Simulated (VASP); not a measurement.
Input of a VASP 6.6.1 run:

The input INCAR:

```
SYSTEM = Sr8Zr6GaO24
  PREC = Accurate
  ENCUT = 520
  EDIFF = 1E-6
  ISMEAR = -1
  SIGMA = 0.05
  LREAL = Auto
  LASPH = .True.
  NELM = 200
  ALGO = Normal
  ISIF = 2
  LWAVE = .False.
  LCHARG = .True.
  ISPIN = 2
  MAGMOM = 0 0 0 0 0 0 0 0 0.077 0 0 0 0 0 0 0.077 0.077 0 0 0 0 0.077 0.077 0.077 0 0 0.077 0.077 0 0 0.077 0.077 0 0.077 0 0 0.077 0 0.077
  LORBIT = 11
  LMAXMIX = 4
  GGA = PS
  LELF = .True.
  LVHAR = .True.
  ISYM = -1
  NBANDS = 184
  GGA_COMPAT = .False.
```

Contents of KPOINTS:

```
explicit points
1
Reciprocal
  0.25000000   0.25000000   0.25000000 1
```

File POSCAR:

```
Sr8Zr6GaO24
1.0
    8.2600000000      0.0000000000      0.0000000000
    0.0000000000      8.2600000000      0.0000000000
    0.0000000000      0.0000000000      8.2600000000
Sr Ga Zr O
8 1 6 24
Direct
    0.0039740000      0.0174060000      0.9946200000
    0.0160210000      0.9949160000      0.4960450000
    0.9545920000      0.5443900000      0.9545300000
    0.9928530000      0.4951980000      0.4824470000
    0.5054500000      0.0053970000      0.0178900000
    0.5455870000      0.9546680000      0.5458520000
    0.4842230000      0.5061220000      0.0026870000
    0.4947970000      0.4817350000      0.5038640000
    0.2494070000      0.2500920000      0.2496120000
    0.2497900000      0.2499900000      0.7497840000
    0.2495980000      0.7497870000      0.2497260000
    0.2496670000      0.7499870000      0.7497810000
    0.7498330000      0.2498470000      0.2496930000
    0.7497060000      0.2499380000      0.7496960000
    0.7494860000      0.7498660000      0.2497600000
    0.2616590000      0.2508070000      0.0052010000
    0.2377920000      0.2490070000      0.4941860000
    0.1973250000      0.7405440000      0.0014410000
    0.3019110000      0.7595750000      0.4981700000
    0.7473560000      0.1980900000      0.0013770000
    0.7518970000      0.3016230000      0.4979090000
    0.7958070000      0.8015820000      0.0168250000
    0.7035880000      0.6973070000      0.4823670000
    0.0044650000      0.2375970000      0.2501880000
    0.0008930000      0.3019650000      0.7611480000
    0.0006130000      0.7538360000      0.3009730000
    0.0177720000      0.7026640000      0.6974670000
    0.4946110000      0.2620890000      0.2492400000
    0.4986480000      0.1978630000      0.7381410000
    0.4984700000      0.7461390000      0.1985280000
    0.4814250000      0.7971060000      0.8030060000
    0.2518850000      0.0050230000      0.2388970000
    0.1975900000      0.0017880000      0.7516320000
    0.2473250000      0.4949220000      0.2606540000
    0.3019460000      0.4981570000      0.7477530000
    0.7378290000      0.0007840000      0.3010930000
    0.8014520000      0.0174640000      0.7027420000
    0.7608030000      0.4989060000      0.1981830000
    0.6988410000      0.4825260000      0.7966180000
```

Potentials or basis: VASP PAW PBE potentials, release 64 (Sr_sv, Ga_d, Zr_sv, O).

Launch:

```console
$ cat potpaw_PBE.64/Sr_sv/POTCAR potpaw_PBE.64/Ga_d/POTCAR potpaw_PBE.64/Zr_sv/POTCAR potpaw_PBE.64/O/POTCAR > POTCAR
$ mpirun -np 1 vasp_std > vasp.out
```

Task: Estimate the largest force.

Result: 0.077 eV/Å.

Task: What does it give for the net moment?

Result: -4.98 μB per cell.

Forces in eV/Å, atoms in the order of the input:
```
Sr   0.015 -0.037  0.012
Sr  -0.014 -0.010 -0.029
Sr   0.015  0.010  0.030
Sr   0.009  0.008  0.003
Sr  -0.008 -0.008 -0.007
Sr  -0.018 -0.011 -0.032
Sr   0.009  0.006  0.030
Sr  -0.017  0.040 -0.013
Ga   0.001 -0.002  0.000
Zr   0.000 -0.003  0.000
Zr  -0.002  0.003  0.007
Zr   0.001 -0.001 -0.002
Zr  -0.004 -0.001 -0.003
Zr   0.001 -0.003  0.002
Zr   0.007  0.003 -0.004
O    0.011 -0.021 -0.038
O   -0.014  0.023  0.041
O    0.006 -0.001 -0.042
O   -0.008  0.002  0.042
O   -0.001  0.022  0.010
O    0.002 -0.023 -0.005
O    0.002  0.016 -0.028
O   -0.005 -0.015  0.038
O   -0.009 -0.016  0.018
O    0.015 -0.012 -0.002
O    0.028 -0.001 -0.007
O   -0.072  0.018  0.003
O    0.012  0.016 -0.020
O   -0.013  0.011  0.000
O   -0.023  0.002  0.004
O    0.075 -0.017 -0.004
O   -0.019 -0.009 -0.029
O    0.030 -0.017  0.013
O    0.017  0.009  0.027
O   -0.032  0.018 -0.015
O   -0.008  0.009 -0.003
O    0.010 -0.038  0.024
O    0.011 -0.008  0.003
O   -0.010  0.039 -0.025
```

Caveat: the PAW data sets were made with another functional, which shifts forces and pressure a little.

Cost: the PBEsol single point behind this (39 atoms in its input) took 14 min of wall time on one MPI rank of Intel Xeon Platinum 8375C (Ice Lake). The host was shared with other jobs.
